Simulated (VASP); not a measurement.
# Ti2TeAs2 (I4/mmm) in VASP: single point with PBE

Aim: the single point of Ti2TeAs2 with PBE.

Program: VASP 6.6.1. These are calculated values, not measurements. Logs are shortened: lines on timing, memory, paths and dates and some standing lists are left out, and cuts for length are marked.

**1. The cell of the first run**

The structure is tetragonal, space group I4/mmm (No. 139). The conventional cell has a = 3.800 Å, b = 3.800 Å, c = 13.362 Å, α = 90.00°, β = 90.00°, γ = 90.00°. Ti (site symmetry 4mm) has 4 As at 2.65 Å and 1 Ti at 2.98 Å and 4 Te at 3.07 Å within 3.5 Å. Within 4.0 Å of Te (site symmetry 4/mmm) lie 8 Ti at 3.07 Å and 4 Te at 3.80 Å and 8 As at 3.84 Å. As (site symmetry -4m2) has 4 Ti at 2.65 Å and 4 As at 2.69 Å within 3.5 Å.

**2. Single point, PBE**

File INCAR:

```
SYSTEM = Ti2TeAs2
PREC = Accurate
ENCUT = 500
EDIFF = 1E-6
ISMEAR = 0
SIGMA = 0.2
LREAL = .False.
LASPH = .True.
NELM = 120
ALGO = Normal
ISIF = 2
LWAVE = .False.
LCHARG = .True.
GGA = PE
LELF = .True.
LVHAR = .True.
NBANDS = 28
GGA_COMPAT = .False.
```

File KPOINTS:

```
Automatic mesh
0
Gamma
  5 5 5
  0 0 0
```

File POSCAR:

```
Ti2TeAs2
1.0
   -1.8998942117      1.8998942117      6.6810283374
    1.8998942117     -1.8998942117      6.6810283374
    1.8998942117      1.8998942117     -6.6810283374
Ti Te As
2 1 2
Direct
    0.3886059763      0.3886059763      0.0000000000
    0.6113940237      0.6113940237      0.0000000000
    0.0000000000      0.0000000000      0.0000000000
    0.2500000000      0.7500000000      0.5000000000
    0.7500000000      0.2500000000      0.5000000000
```

Potentials or basis: VASP PAW PBE potentials, release 64 (Ti_sv, Te, As).

The run is started by

```sh
> cat potpaw_PBE.64/Ti_sv/POTCAR potpaw_PBE.64/Te/POTCAR potpaw_PBE.64/As/POTCAR > POTCAR
> mpirun -np 1 vasp_std > vasp.out
```

OUTCAR:

```text
SYSTEM = Ti2TeAs2
   PREC = Accurate
   ENCUT = 500
   EDIFF = 1E-6
   ISMEAR = 0
   LREAL = .False.
   LASPH = .True.
   NELM = 120
   ISIF = 2
   GGA = PE

 ion  position               nearest neighbor table
   1  0.389  0.389  0.000-   4 2.65   5 2.65   4 2.65   5 2.65   3 3.07   3 3.07   3 3.07   3 3.07

   2  0.611  0.611  0.000-   4 2.65   5 2.65   4 2.65   5 2.65   3 3.07   3 3.07   3 3.07   3 3.07

   3  0.000  0.000  0.000-   1 3.07   2 3.07   2 3.07   2 3.07   2 3.07   1 3.07   1 3.07   1 3.07

   4  0.250  0.750  0.500-   1 2.65   2 2.65   1 2.65   2 2.65   5 2.69   5 2.69   5 2.69   5 2.69

   5  0.750  0.250  0.500-   1 2.65   2 2.65   1 2.65   2 2.65   4 2.69   4 2.69   4 2.69   4 2.69

  LATTYP: Found a body centered tetragonal cell.
 ALAT       =     3.7997884234
 C/A-ratio  =     3.5165264972

  Lattice vectors:

 A1 = (  -1.8998942117,   1.8998942117,   6.6810283374)
 A2 = (   1.8998942117,  -1.8998942117,   6.6810283374)
 A3 = (   1.8998942117,   1.8998942117,  -6.6810283374)

Analysis of symmetry for initial positions (statically):
=====================================================================
 Subroutine PRICEL returns:
 Original cell was already a primitive cell.

 Routine SETGRP: Setting up the symmetry group for a
 body centered tetragonal supercell.

 Subroutine GETGRP returns: Found 16 space group operations
 (whereof 16 operations were pure point group operations)
 out of a pool of 16 trial point group operations.

The static configuration has the point symmetry D_4h.

Analysis of symmetry for dynamics (positions and initial velocities):
=====================================================================
 Subroutine PRICEL returns:
 Original cell was already a primitive cell.

 Routine SETGRP: Setting up the symmetry group for a
 body centered tetragonal supercell.

 Subroutine GETGRP returns: Found 16 space group operations
 (whereof 16 operations were pure point group operations)
 out of a pool of 16 trial point group operations.

The dynamic configuration has the point symmetry D_4h.

 Subroutine INISYM returns: Found 16 space group operations
 (whereof 16 operations are pure point group operations),
 and found     1 'primitive' translations

----------------------------------------------------------------------------------------

                                     Primitive cell
[... 89 lines left out ...]
   NELM   =    120;   NELMIN=  2; NELMDL= -5     # of ELM steps
   EDIFF  = 0.1E-05   stopping-criterion for ELM
   LREAL  =      F    real-space projection
   EDIFFG = 0.1E-04   stopping-criterion for IOM
   NSW    =      0    number of steps for IOM
   IBRION =     -1    ionic relax: 0-MD 1-quasi-New 2-CG
   NFREE  =      0    steps in history (QN), initial steepest desc. (CG)
   ISIF   =      2    stress and relaxation
   ISYM   =      2    0-nonsym 1-usesym 2-fastsym
   POTIM  = 0.5000    time-step for ionic-motion
   TEBEG  =    0.0;   TEEND  =   0.0 temperature during run
   PSTRESS=    0.0 pullay stress
   NELECT =      40.0000    total number of electrons
   NUPDOWN=      -1.0000    fix difference up-down
   EMIN   =  10.00;   EMAX   =-10.00  energy-range for DOS
   EFERMI =   0.00;   METHOD = LEGACY
   ISMEAR =     0;   SIGMA  =   0.20  broadening in eV -4-tet -1-fermi 0-gaus
   EFERMI_NEDOS =   21; number of points for ismear=-14 and -15
   IALGO  =     38    algorithm
   IMIX   =      4    mixing-type and parameters
     AMIX     =   0.40;   BMIX     =  1.00
     AMIX_MAG =   1.60;   BMIX_MAG =  1.00
  volume/ion in A,a.u.               =      19.29       130.19
  Fermi-wavevector in a.u.,A,eV,Ry     =   1.220789  2.306958 20.277129  1.490327
  Thomas-Fermi vector in A             =   2.355995
   LORBIT       =      0    0 simple, 1 ext, 2 COOP (PROOUT), +10 PAW based schemes
   GGA     = PE    functional components
   LHFCALC =     F    Hartree Fock is set to
   AEXX    =    0.0000 exact exchange contribution
   IVDW    =     0    specifies the selected vdW correction
   LEPSILON=     F    determine dielectric tensor
   LRPA    =     F    only Hartree local field effects (RPA)
 non-spin polarized calculation
 Gauss-broadening in eV      SIGMA  =   0.20
  energy-cutoff  :      500.00
  volume of cell :       96.46
 maximum number of plane-waves:      2461
 NGX is ok and might be reduce to    54

 number of electron      39.9999993 magnetization

 Free energy of the ion-electron system (eV)
  ---------------------------------------------------
  ext. energy  EPLUGINS =         0.00000000
  ---------------------------------------------------
  free energy    TOTEN  =       -30.58746608 eV

  energy without entropy =      -30.50292665  energy(sigma->0) =      -30.54519636

 E-fermi :   8.7152     XC(G=0): -10.9380

 val. band max:        8.6384307674   @ k =   0.4000   0.0000   0.0000
 cond. band min:       8.7782818723   @ k =  -0.2000  -0.4000   0.2000
 fundamental gap:      0.1398511049
 Fermi energy:         8.7151838215

 k-point     1 :       0.0000    0.0000    0.0000
  band No.  band energies     occupation
      1     -48.7900      2.00000
      2     -48.7746      2.00000
      3     -25.1612      2.00000
      4     -25.1612      2.00000
      5     -25.1474      2.00000
      6     -25.1474      2.00000
[... 547 lines left out ...]
     27      11.1728      0.00000
     28      11.7286      0.00000

------------------------ aborting loop because EDIFF is reached ----------------------------------------

  FORCE on cell =-STRESS in cart. coord.  units (eV):
  Direction    XX          YY          ZZ          XY          YZ          ZX
  --------------------------------------------------------------------------------------
  -------------------------------------------------------------------------------------
  Total        0.0109800      0.0109800      0.2239846      0.0000000      0.0000000      0.0000000
  in kB        0.1823684      0.1823684      3.7202024      0.0000000      0.0000000      0.0000000
  external PRESSURE =       1.3616464 kB  Pullay stress =       0.0000000 kB

 VOLUME and BASIS-vectors are now :
 -----------------------------------------------------------------------------
  energy-cutoff  :      500.00
  volume of cell :       96.46
      direct lattice vectors                 reciprocal lattice vectors
    -1.899894212  1.899894212  6.681028337     0.000000000  0.263172548  0.074838779
     1.899894212 -1.899894212  6.681028337     0.263172548  0.000000000  0.074838779
     1.899894212  1.899894212 -6.681028337     0.263172548  0.263172548  0.000000000

 POSITION                                       TOTAL-FORCE (eV/Angst)
 -----------------------------------------------------------------------------------
      0.00000      0.00000      5.19258         0.000000      0.000000      0.021547
      0.00000      0.00000      8.16948         0.000000      0.000000     -0.021547
      0.00000      0.00000      0.00000        -0.000000     -0.000000      0.000000
      1.89989     -0.00000      3.34051        -0.000000     -0.000000      0.000000
     -0.00000      1.89989      3.34051        -0.000000     -0.000000      0.000000
 -----------------------------------------------------------------------------------
    total drift:                                0.000000     -0.000000      0.000000

  FREE ENERGIE OF THE ION-ELECTRON SYSTEM (eV)
  ---------------------------------------------------
  free  energy   TOTEN  =       -30.5874660796 eV

  energy  without entropy=      -30.5029266499  energy(sigma->0) =      -30.54519636
```

OSZICAR:

```text
N       E                     dE             d eps       ncg     rms          rms(c)
DAV:   1     0.410357839641E+03    0.41036E+03   -0.18394E+04  1008   0.142E+03
DAV:   2     0.190404940548E+02   -0.39132E+03   -0.38169E+03  1024   0.424E+02
DAV:   3    -0.291348473664E+02   -0.48175E+02   -0.47084E+02  1592   0.126E+02
DAV:   4    -0.338582832770E+02   -0.47234E+01   -0.46831E+01  1576   0.336E+01
DAV:   5    -0.341051006702E+02   -0.24682E+00   -0.24658E+00  1436   0.652E+00    0.145E+01
DAV:   6    -0.320600022457E+02    0.20451E+01   -0.49552E+01  1380   0.397E+01    0.859E+00
DAV:   7    -0.306692718315E+02    0.13907E+01   -0.11165E+01  1344   0.229E+01    0.390E+00
DAV:   8    -0.305939689881E+02    0.75303E-01   -0.96565E-01  1304   0.688E+00    0.964E-01
DAV:   9    -0.305883912476E+02    0.55777E-02   -0.67563E-02  1420   0.192E+00    0.546E-01
DAV:  10    -0.305876138304E+02    0.77742E-03   -0.20973E-02  1544   0.112E+00    0.186E-01
DAV:  11    -0.305874674306E+02    0.14640E-03   -0.16720E-03  1272   0.322E-01    0.127E-01
DAV:  12    -0.305874794547E+02   -0.12024E-04   -0.27819E-04  1548   0.115E-01    0.282E-02
DAV:  13    -0.305874680488E+02    0.11406E-04   -0.10388E-04  1468   0.805E-02    0.127E-02
DAV:  14    -0.305874659444E+02    0.21044E-05   -0.94259E-06  1284   0.222E-02    0.306E-03
DAV:  15    -0.305874660796E+02   -0.13524E-06   -0.43994E-07   660   0.558E-03
   1 F= -.30587466E+02 E0= -.30545196E+02  d E =-.845394E-01
```

Wall time 3.9 min (1 thread of Intel Xeon (Emerald Rapids), shared host); peak memory 0.4 GiB.

What came out:

- Free energy: -30.5875 eV
- Pressure: 0.1 GPa
- Largest force: 0.022 eV/Å
- Band gap on the k mesh: zero (bands 20 and 21 overlap by 0.54 eV)

Forces on the atoms (eV/Å):
```
Ti   0.000  0.000  0.022
Ti   0.000  0.000 -0.022
Te   0.000  0.000  0.000
As   0.000  0.000  0.000
As   0.000  0.000  0.000
```

Levels at points of the mesh, in eV from the Fermi level:
```tsv
k point	band 17	band 18	band 19	band 20	band 21	band 22	band 23	band 24
(0.00, 0.00, 0.00)	-2.47	-1.75	-1.01	0.33	0.36	0.52	0.52	0.62
```

Caveat: spin-orbit coupling is left out, which moves the levels of the heavy elements.

The gap in the log of VASP goes by the Fermi energy; the results here count the filled bands.